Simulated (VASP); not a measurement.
Input of a VASP 6.6.1 run:

The input INCAR:

```
  PREC = Accurate
  ENCUT = 500
  EDIFF = 1E-6
  ISMEAR = -1
  SIGMA = 0.05
  LREAL = F
  LASPH = T
  NELM = 120
  ALGO = Normal
  ISIF = 2
  LWAVE = F
  LCHARG = T
  GGA = RP
  LELF = T
  LVHAR = T
  NBANDS = 15
  GGA_COMPAT = F
```

File KPOINTS:

```
regular mesh
0
Gamma
  6 6 6
```

POSCAR

```
CsI
1.0
    4.8659545729      0.0000000000      0.0000000000
    0.0000000000      4.8659545729      0.0000000000
    0.0000000000      0.0000000000      4.8659545729
Cs I
1 1
Direct
    0.0000000000      0.0000000000      0.0000000000
    0.5000000000      0.5000000000      0.5000000000
```

Potentials or basis: VASP PAW PBE potentials, release 64 (Cs_sv, I).

Run with:

```bash
$ cat potpaw_PBE.64/Cs_sv/POTCAR potpaw_PBE.64/I/POTCAR > POTCAR
$ mpirun -np 1 vasp_std > vasp.out
```

Question: Estimate the pressure.

Answer: 0.0 GPa.

Question: Estimate the band gap on the k mesh.

Answer: 3.63 eV (least direct gap 3.73 eV).

Caveat: the PAW data sets were made with another functional, which shifts forces and pressure a little; spin-orbit coupling is left out, which moves the levels of the heavy elements. A k mesh can miss the band edges.

The RPBE single point behind this (2 atoms in its input) took 40 s (wall time) on one MPI rank of AMD EPYC 7R43 (Zen 3). The host was shared with other jobs.
